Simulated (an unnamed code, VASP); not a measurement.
## CO2: VASP beside the unnamed code

Contents of POSCAR:

```
CO2
1.0
   -2.0296820423      2.0296820423      2.9673315043
    2.0296820423     -2.0296820423      2.9673315043
    2.0296820423      2.0296820423     -2.9673315043
C O
2 4
Direct
    0.0000000000      0.0000000000      0.0000000000
    0.7500000000      0.2500000000      0.5000000000
    0.3750000000      0.2787971452      0.4037971452
    0.7212028548      0.1250000000      0.0962028548
    0.8750000000      0.9712028548      0.5962028548
    0.0287971452      0.6250000000      0.9037971452
```

Contents of INCAR.step1:

```
PREC = Accurate
ENCUT = 520
EDIFF = 1E-5
ISMEAR = 0
SIGMA = 0.01
LREAL = False
LASPH = True
NELM = 60
ALGO = Normal
ISIF = 2
LWAVE = True
LCHARG = False
GGA = PE
NBANDS = 25
KPAR = 4
```

File INCAR.step2:

```
PREC = Accurate
ENCUT = 520
EDIFF = 1E-7
ISMEAR = 0
SIGMA = 0.01
LREAL = False
LASPH = True
NELM = 60
ALGO = Normal
ISIF = 2
LWAVE = False
LCHARG = False
GGA = PE
LHFCALC = True
HFSCREEN = 0.2079
PRECFOCK = Fast
ISTART = 1
NBANDS = 25
KPAR = 4
```

KPOINTS

```
regular mesh
0
Gamma
  6 6 6
```

Input for the unnamed code:

```yaml
crystal:
  lattice:
    - [-2.0296820423, 2.0296820423, 2.9673315043]
    - [2.0296820423, -2.0296820423, 2.9673315043]
    - [2.0296820423, 2.0296820423, -2.9673315043]
  atoms:
    - { symbol: C, position: [0.0, 0.0, 0.0] }
    - { symbol: C, position: [0.75, 0.25, 0.5] }
    - { symbol: O, position: [0.375, 0.2787971452, 0.4037971452] }
    - { symbol: O, position: [0.7212028548, 0.125, 0.0962028548] }
    - { symbol: O, position: [0.875, 0.9712028548, 0.5962028548] }
    - { symbol: O, position: [0.0287971452, 0.625, 0.9037971452] }
kpoints:
  mp_grid: { grid: [6, 6, 6] }
  band_path:
    path:
      - [0.0, 0.0, 0.0]
      - [0.0, 0.0, 0.5]
      - [0.25, 0.25, 0.25]
      - [0.0, 0.5, 0.0]
      - [0.5, 0.5, -0.5]
      - [0.3584971135, 0.6415028865, -0.3584971135]
      - [-0.3584971135, 0.3584971135, 0.3584971135]
      - [-0.216994227, 0.216994227, 0.5]
      - [0.5, 0.5, -0.216994227]
    npoints: 1
hamiltonian:
  xc: hse06
scf:
  occupations: { method: fixed }
  n_extra_bands: 5
output:
  forces: true
  stress: true
  eigenvalues: true
```

Change from the starting cell: biaxial_xy strain +3.8%.

Alike in both runs: task single point; functional HSE06; k mesh 6 × 6 × 6; no spin polarisation.

|  | VASP | unnamed code |
| --- | --- | --- |
| version | VASP 6.6.1 | unnamed code |
| potentials or method | VASP PAW PBE potentials, release 64 (C, O) | plane waves, PAW |
| plane-wave cutoff (eV) | 520 | 420 |
| occupations | gaussian, width 0.01 eV | fixed |
| valence electrons in the cell | 32 | 32 |

VASP gave:

| Item | Value |
| --- | --- |
| gap on the k mesh at the Fermi level (eV) | 9.74 |
| pressure (GPa) | -11.8 |
| traceless stress, the component that is largest in VASP (GPa) | 2.50 |
| rms of the force components (eV/Å) | 0.145 |

Task: What did the unnamed code give for the same quantities?

Result: gap on the k mesh at the Fermi level (eV): 9.81; pressure (GPa): -13.4; traceless stress, the component that is largest in VASP (GPa): 2.71; rms of the force components (eV/Å): 0.186.

Atom by atom the forces differ by 0.040 eV/Å (rms over components). The unnamed code's warnings: stress exchange threshold loose, stress scf threshold loose.

Cost of the runs:

- unnamed code: 37 s of wall time on 4 threads of an Arm Neoverse V2, started by `dft run input.yaml --threads 4 --pin off --max-ram 4608MiB --backend cpu --events-out ev --progress --plain --runs-dir out`.

Each time is that of a single run on a shared host, so it is rough. A time includes anything else that the run computed. The unnamed code was a development build. These times show the scale of the cost.
